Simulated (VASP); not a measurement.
# Pt (I4_1/amd) in VASP: relaxation of shape and atoms at fixed volume with PBE

Aim: the relaxation of shape and atoms at fixed volume of Pt with PBE.

Everything below comes from runs of VASP 6.6.1. Logs are shortened: lines on timing, memory, paths and dates and some standing lists are left out, and cuts for length are marked.

## 1. The cell of the first run

The structure is tetragonal, space group I4_1/amd (No. 141). Conventional cell: a = 4.748 Å, b = 4.748 Å, c = 2.558 Å, α = 90.00°, β = 90.00°, γ = 90.00°. Pt (site symmetry -4m2) has 10 Pt at 2.46 to 3.05 Å within 3.2 Å.

## 2. Relaxation of shape and atoms at fixed volume, PBE

Contents of INCAR:

```
  PREC = Accurate
  ENCUT = 500
  EDIFF = 1E-7
  ISMEAR = -1
  SIGMA = 0.05
  LREAL = F
  LASPH = T
  NELM = 120
  ALGO = Normal
  ISIF = 4
  LWAVE = F
  LCHARG = F
  GGA = PE
  IBRION = 2
  NSW = 50
  EDIFFG = -0.005
  GGA_COMPAT = F
  NELMIN = 4
```

Contents of KPOINTS:

```
regular mesh
0
Gamma
  16 16 16
```

Contents of POSCAR:

```
Pt
1.0
   -2.3737908500      2.3737908500      1.2790677807
    2.3737908500     -2.3737908500      1.2790677807
    2.3737908500      2.3737908500     -1.2790677807
Pt
2
Direct
   -0.3750000000     -0.1250000000     -0.2500000000
    0.3750000000      0.1250000000      0.2500000000
```

Potentials or basis: VASP PAW PBE potentials, release 64 (Pt).

Command:

```console
> cat potpaw_PBE.64/Pt/POTCAR > POTCAR
> mpirun -np 1 vasp_std > vasp.out
```

OUTCAR:

```text
PREC = Accurate
   ENCUT = 500
   EDIFF = 1E-7
   ISMEAR = -1
   LREAL = F
   LASPH = T
   NELM = 120
   ISIF = 4
   GGA = PE
   IBRION = 2
   NSW = 50
   EDIFFG = -0.005
   NELMIN = 4

 ion  position               nearest neighbor table
   1  0.625  0.875  0.750-   2 2.46   2 2.46   2 2.46   2 2.46   2 3.05   2 3.05   2 3.05   2 3.05

   2  0.375  0.125  0.250-   1 2.46   1 2.46   1 2.46   1 2.46   1 3.05   1 3.05   1 3.05   1 3.05

  LATTYP: Found a body centered tetragonal cell.
 ALAT       =     4.7475817000
 C/A-ratio  =     0.5388291815

  Lattice vectors:

 A1 = (  -2.3737908500,   2.3737908500,   1.2790677807)
 A2 = (   2.3737908500,  -2.3737908500,   1.2790677807)
 A3 = (   2.3737908500,   2.3737908500,  -1.2790677807)

Analysis of symmetry for initial positions (statically):
=====================================================================
 Subroutine PRICEL returns:
 Original cell was already a primitive cell.

 Routine SETGRP: Setting up the symmetry group for a
 body centered tetragonal supercell.

 Subroutine GETGRP returns: Found 16 space group operations
 (whereof  4 operations were pure point group operations)
 out of a pool of 16 trial point group operations.

The static configuration has the point symmetry C_2h.
 The point group associated with its full space group is D_4h.

Analysis of symmetry for dynamics (positions and initial velocities):
=====================================================================
 Subroutine PRICEL returns:
 Original cell was already a primitive cell.

 Routine SETGRP: Setting up the symmetry group for a
 body centered tetragonal supercell.

 Subroutine GETGRP returns: Found 16 space group operations
 (whereof  4 operations were pure point group operations)
 out of a pool of 16 trial point group operations.

The dynamic configuration has the point symmetry C_2h.
 The point group associated with its full space group is D_4h.

 Subroutine INISYM returns: Found 16 space group operations
 (whereof  4 operations are pure point group operations),
 and found     1 'primitive' translations

----------------------------------------------------------------------------------------

                                     Primitive cell

  volume of cell :      28.8296

  direct lattice vectors                    reciprocal lattice vectors
    -2.373790850  2.373790850  1.279067781     0.000000000  0.210633553  0.390909698
     2.373790850 -2.373790850  1.279067781     0.210633553  0.000000000  0.390909698
     2.373790850  2.373790850 -1.279067781     0.210633553  0.210633553  0.000000000

  length of vectors
     3.592461605  3.592461605  3.592461605     0.444046040  0.444046040  0.297880827

  position of ions in fractional coordinates (direct lattice)
     0.625000000  0.875000000  0.750000000
     0.375000000  0.125000000  0.250000000

  ion indices of the primitive-cell ions
   primitive index   ion index
                 1           1
                 2           2

----------------------------------------------------------------------------------------

 KPOINTS: regular mesh

Automatic generation of k-mesh.
 Grid dimensions read from file:
 generate k-points for:   16   16   16

 Generating k-lattice:

  Cartesian coordinates                     Fractional coordinates (reciprocal lattice)
     0.000000000  0.013164597  0.024431856     0.062500000  0.000000000 -0.000000000
     0.013164597  0.000000000  0.024431856     0.000000000  0.062500000 -0.000000000
     0.013164597  0.013164597  0.000000000     0.000000000  0.000000000  0.062500000

  Length of vectors
     0.027752877  0.027752877  0.018617552

  Shift w.r.t. Gamma in fractional coordinates (k-lattice)
     0.000000000  0.000000000  0.000000000

 Subroutine IBZKPT returns following result:
 ===========================================

 Found    349 irreducible k-points:

 Following reciprocal coordinates:
            Coordinates               Weight
  0.000000  0.000000  0.000000      1.000000
  0.062500 -0.000000  0.000000      8.000000
  0.125000 -0.000000  0.000000      8.000000
  0.187500 -0.000000  0.000000      8.000000
  0.250000 -0.000000  0.000000      8.000000
  0.312500 -0.000000  0.000000      8.000000
[... 16 lines left out ...]
 -0.125000  0.062500 -0.000000     16.000000
 -0.062500  0.062500  0.000000      4.000000
 [... further k-points ...]
   k-points           NKPTS =    349   k-points in BZ     NKDIM =    349   number of bands    NBANDS=     14
   number of dos      NEDOS =    301   number of ions     NIONS =      2
   total plane-waves  NPLWV =  21952
   dimension x,y,z NGX =    28 NGY =   28 NGZ =   28
   dimension x,y,z NGXF=    56 NGYF=   56 NGZF=   56
   ions per type =               2
   NGX,Y,Z   is equivalent  to a cutoff of  12.96, 12.96, 12.96 a.u.
   NGXF,Y,Z  is equivalent  to a cutoff of  25.91, 25.91, 25.91 a.u.
 SYSTEM =  unknown system
   PREC   = accura    normal or accurate (medium, high low for compatibility)
   ISTART =      0    job   : 0-new  1-cont  2-samecut
   ICHARG =      2    charge: 1-file 2-atom 10-const
   ISPIN  =      1    spin polarized calculation?
   LNONCOLLINEAR =      F non collinear calculations
   LSORBIT =      F    spin-orbit coupling
   LASPH  =      T    aspherical Exc in radial PAW
   ENCUT  =  500.0 eV  36.75 Ry    6.06 a.u.   6.55  6.55  6.55*2*pi/ulx,y,z
   NELM   =    120;   NELMIN=  4; NELMDL= -5     # of ELM steps
   EDIFF  = 0.1E-06   stopping-criterion for ELM
   LREAL  =      F    real-space projection
   EDIFFG = -.5E-02   stopping-criterion for IOM
   NSW    =     50    number of steps for IOM
   IBRION =      2    ionic relax: 0-MD 1-quasi-New 2-CG
   NFREE  =      1    steps in history (QN), initial steepest desc. (CG)
   ISIF   =      4    stress and relaxation
   ISYM   =      2    0-nonsym 1-usesym 2-fastsym
   POTIM  = 0.5000    time-step for ionic-motion
   TEBEG  =    0.0;   TEEND  =   0.0 temperature during run
   PSTRESS=    0.0 pullay stress
   NELECT =      20.0000    total number of electrons
   NUPDOWN=      -1.0000    fix difference up-down
   EMIN   =  10.00;   EMAX   =-10.00  energy-range for DOS
   EFERMI =   0.00;   METHOD = LEGACY
   ISMEAR =    -1;   SIGMA  =   0.05  broadening in eV -4-tet -1-fermi 0-gaus
   EFERMI_NEDOS =   21; number of points for ismear=-14 and -15
   IALGO  =     38    algorithm
   IMIX   =      4    mixing-type and parameters
     AMIX     =   0.40;   BMIX     =  1.00
     AMIX_MAG =   1.60;   BMIX_MAG =  1.00
  volume/ion in A,a.u.               =      14.41        97.28
  Fermi-wavevector in a.u.,A,eV,Ry     =   1.449235  2.738656 28.576055  2.100281
  Thomas-Fermi vector in A             =   2.566984
   LORBIT       =      0    0 simple, 1 ext, 2 COOP (PROOUT), +10 PAW based schemes
   GGA     = PE    functional components
   LHFCALC =     F    Hartree Fock is set to
   AEXX    =    0.0000 exact exchange contribution
   IVDW    =     0    specifies the selected vdW correction
   LEPSILON=     F    determine dielectric tensor
   LRPA    =     F    only Hartree local field effects (RPA)
 conjugate gradient relaxation of ions
 non-spin polarized calculation
  energy-cutoff  :      500.00
  volume of cell :       28.83
 maximum number of plane-waves:       753
 NGX is ok and might be reduce to    28

--------------------------------------- Ionic step        1  -------------------------------------------

 number of electron      20.0000003 magnetization

 Free energy of the ion-electron system (eV)
  ---------------------------------------------------
  ext. energy  EPLUGINS =         0.00000000
  ---------------------------------------------------
  free energy    TOTEN  =       -10.81662310 eV

  energy without entropy =      -10.80167219  energy(sigma->0) =      -10.80914765

------------------------ aborting loop because EDIFF is reached ----------------------------------------

  FORCE on cell =-STRESS in cart. coord.  units (eV):
  Direction    XX          YY          ZZ          XY          YZ          ZX
  --------------------------------------------------------------------------------------
  -------------------------------------------------------------------------------------
  Total       10.1643962     10.1643962     10.1267821     -0.0000000      0.0000000     -0.0000000
  in kB      564.8767691    564.8767691    562.7864023     -0.0000000      0.0000000     -0.0000000
  external PRESSURE =     564.1799802 kB  Pullay stress =       0.0000000 kB

 VOLUME and BASIS-vectors are now :
 -----------------------------------------------------------------------------
  energy-cutoff  :      500.00
  volume of cell :       28.83
      direct lattice vectors                 reciprocal lattice vectors
    -2.373790850  2.373790850  1.279067781     0.000000000  0.210633553  0.390909698
     2.373790850 -2.373790850  1.279067781     0.210633553  0.000000000  0.390909698
     2.373790850  2.373790850 -1.279067781     0.210633553  0.210633553  0.000000000
[... 37 lines left out ...]
 POSITION                                       TOTAL-FORCE (eV/Angst)
 -----------------------------------------------------------------------------------
      2.37451      1.18725      0.95872         0.000000     -0.000000     -0.000000
      0.00000      1.18725      0.31957        -0.000000      0.000000      0.000000
 -----------------------------------------------------------------------------------
    total drift:                                0.000000      0.000000     -0.000000

  FREE ENERGIE OF THE ION-ELECTRON SYSTEM (eV)
  ---------------------------------------------------
  free  energy   TOTEN  =       -10.8166108602 eV

  energy  without entropy=      -10.8015845754  energy(sigma->0) =      -10.80909772

--------------------------------------- Ionic step        3  -------------------------------------------

 number of electron      20.0000003 magnetization

 Free energy of the ion-electron system (eV)
  ---------------------------------------------------
  ext. energy  EPLUGINS =         0.00000000
  ---------------------------------------------------
  free energy    TOTEN  =       -10.81662679 eV

  energy without entropy =      -10.80165166  energy(sigma->0) =      -10.80913922

 E-fermi :  12.2098     XC(G=0): -13.6715

 val. band max:       12.2090906153   @ k =   0.5000   0.3125   0.0625
 cond. band min:      12.2111271287   @ k =   0.1875   0.0625   0.0000
 fundamental gap:      0.0020365134
 Fermi energy:        12.2098179170

 k-point     1 :       0.0000    0.0000    0.0000
  band No.  band energies     occupation
      1       1.5255      2.00000
      2       4.3769      2.00000
      3       5.2013      2.00000
      4       5.7879      2.00000
      5       6.5041      2.00000
      6      10.4833      2.00000
      7      10.4833      2.00000
      8      10.5463      2.00000
      9      10.5463      2.00000
     10      12.7121      0.00009
     11      14.1165      0.00000
     12      17.3331      0.00000
     13      17.3331      0.00000
     14      25.4711      0.00000

 k-point     2 :       0.0625   -0.0000    0.0000
  band No.  band energies     occupation
      1       1.6896      2.00000
      2       4.4573      2.00000
      3       5.2265      2.00000
      4       5.9857      2.00000
      5       6.6118      2.00000
      6       9.8790      2.00000
      7       9.9118      2.00000
      8      10.7784      2.00000
      9      10.7914      2.00000
     10      12.6674      0.00021
[... 362 lines left out ...]
 k-point    24 :      -0.0625    0.0625    0.0000
  band No.  band energies     occupation
      1       1.5982      2.00000
      2       4.4304      2.00000
      3       5.2389      2.00000
      4       5.7694      2.00000
      5       6.4828      2.00000
      6      10.4734      2.00000
      7      10.5048      2.00000
      8      10.5737      2.00000
      9      10.5759      2.00000
     10      12.6446      0.00033
     11      13.7967      0.00000
     12      16.9874      0.00000
     13      17.7284      0.00000
     14      25.7337      0.00000

 [... further k-points ...]

------------------------ aborting loop because EDIFF is reached ----------------------------------------

  FORCE on cell =-STRESS in cart. coord.  units (eV):
  Direction    XX          YY          ZZ          XY          YZ          ZX
  --------------------------------------------------------------------------------------
  -------------------------------------------------------------------------------------
  Total       10.1511222     10.1511222     10.1532671     -0.0000000      0.0000000     -0.0000000
  in kB      564.1390762    564.1390762    564.2582815     -0.0000000      0.0000000     -0.0000000
  external PRESSURE =     564.1788113 kB  Pullay stress =       0.0000000 kB

 VOLUME and BASIS-vectors are now :
 -----------------------------------------------------------------------------
  energy-cutoff  :      500.00
  volume of cell :       28.83
      direct lattice vectors                 reciprocal lattice vectors
    -2.374022556  2.374022556  1.278818117     0.000000000  0.210612995  0.390986015
     2.374022556 -2.374022556  1.278818117     0.210612995  0.000000000  0.390986015
     2.374022556  2.374022556 -1.278818117     0.210612995  0.210612995  0.000000000

 POSITION                                       TOTAL-FORCE (eV/Angst)
 -----------------------------------------------------------------------------------
      2.37402      1.18701      0.95911         0.000000      0.000000      0.000000
     -0.00000      1.18701      0.31970        -0.000000     -0.000000     -0.000000
 -----------------------------------------------------------------------------------
    total drift:                                0.000000      0.000000     -0.000000

  FREE ENERGIE OF THE ION-ELECTRON SYSTEM (eV)
  ---------------------------------------------------
  free  energy   TOTEN  =       -10.8166267865 eV

  energy  without entropy=      -10.8016516632  energy(sigma->0) =      -10.80913922

 reached required accuracy - stopping structural energy minimisation
```

Wall time 4.2 min (1 thread of Oxide Virtual Turin-like, shared host); peak memory 0.22 GiB.

What came out:

```
Free energy               : -10.8166 eV
Energy gained by relaxing : 0.0 meV/atom
Ionic steps               : 3
Pressure after relaxing   : 56.4 GPa
Band gap on the k mesh    : zero (bands 10 and 11 overlap by 2.41 eV)
```

Final structure:
```
Pt
1.0
    -2.37402    2.37402    1.27882
     2.37402   -2.37402    1.27882
     2.37402    2.37402   -1.27882
Pt
2
Direct
  0.62500 0.87500 0.75000
  0.37500 0.12500 0.25000
```

Caveat: spin-orbit coupling is left out, which moves the levels of the heavy elements.
